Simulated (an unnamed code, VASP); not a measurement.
Br in VASP and in the unnamed code

Contents of INCAR:

```
ALGO = Fast
EDIFF = 1E-7
EDIFFG = -0.04
ENCUT = 600
GGA = PE
IBRION = 2
ISIF = 3
ISMEAR = 0
LASPH = T
LCHARG = F
LREAL = F
LWAVE = F
NELM = 60
NSW = 90
PREC = Accurate
SIGMA = 0.1
```

The input KPOINTS:

```
k-points
0
Gamma
  4 4 6
```

POSCAR

```
Br
1.0
    2.5800533700     -5.5027186700      0.0000000000
    2.5800533700      5.5027186700      0.0000000000
    0.0000000000      0.0000000000      3.6670939700
Br
6
Direct
    0.1019200500      0.3216338200      0.5000000000
    0.8980799500      0.6783661800      0.5000000000
    0.3216338200      0.1019200500      0.5000000000
    0.6783661800      0.8980799500      0.5000000000
    0.0000000000      0.5000000000      0.0000000000
    0.5000000000      0.0000000000      0.0000000000
```

Input for the unnamed code:

```yaml
crystal:
  lattice:
    - [2.58005337, -5.50271867, 0.0]
    - [2.58005337, 5.50271867, 0.0]
    - [0.0, 0.0, 3.66709397]
  atoms:
    - { symbol: Br, position: [0.10192005, 0.32163382, 0.5] }
    - { symbol: Br, position: [0.89807995, 0.67836618, 0.5] }
    - { symbol: Br, position: [0.32163382, 0.10192005, 0.5] }
    - { symbol: Br, position: [0.67836618, 0.89807995, 0.5] }
    - { symbol: Br, position: [0.0, 0.5, 0.0] }
    - { symbol: Br, position: [0.5, 0.0, 0.0] }
basis:
  ecutwfc: 420
kpoints:
  mp_grid: { grid: [4, 4, 6] }
hamiltonian:
  xc: pbe
scf:
  occupations: { method: gaussian, width: 0.1 }
  lower_state_search: "off"
output:
  forces: true
  stress: true
  eigenvalues: true
relax:
  adjacent_minimum: "off"
  f_tol: 0.04
  max_steps: 70
  cell: { stress_tol: 0.4 }
```

Alike in both runs: task relaxation of cell and atoms; functional PBE; k mesh 4 × 4 × 6; occupations gaussian, width 0.1 eV; no spin polarisation.

```csv
,VASP,unnamed code
version,VASP 6.6.1,unnamed code
potentials or method,"VASP PAW PBE potentials, release 64 (Br)","scalar-relativistic, plane waves, PAW"
plane-wave cutoff (eV),600,420
valence electrons in the cell,42,42
```

|  | VASP | unnamed code | unnamed code less VASP |
| --- | --- | --- | --- |
| gap on the k mesh at the Fermi level, each at its own relaxed structure (eV) | none | none | - |
| relaxed volume (Å³/atom) | 39.46 | 41.86 | +2.408 |
| relaxed length of the cell vector where the two differ most in proportion (Å) | 8.214 | 8.347 | +0.1328 |

A gap of «none» marks a metal or a gap that the smearing closes. One of these differences is far larger than is usual between the two programs; its cause wasn't traced.

Noted on VASP's run: the volume moved by over 15 %.

Time and hardware:

- unnamed code: 167 s of wall time on 1 thread of an Arm Neoverse V2, started by `dft run input.yaml --threads 1 --pin off --max-ram 2560MiB --backend cpu --events-out ev --progress --plain --runs-dir out`.

Each run was timed once on a shared host, so it is rough. The unnamed code's time covers its whole relaxation, of 28 steps. The unnamed code was a development build.
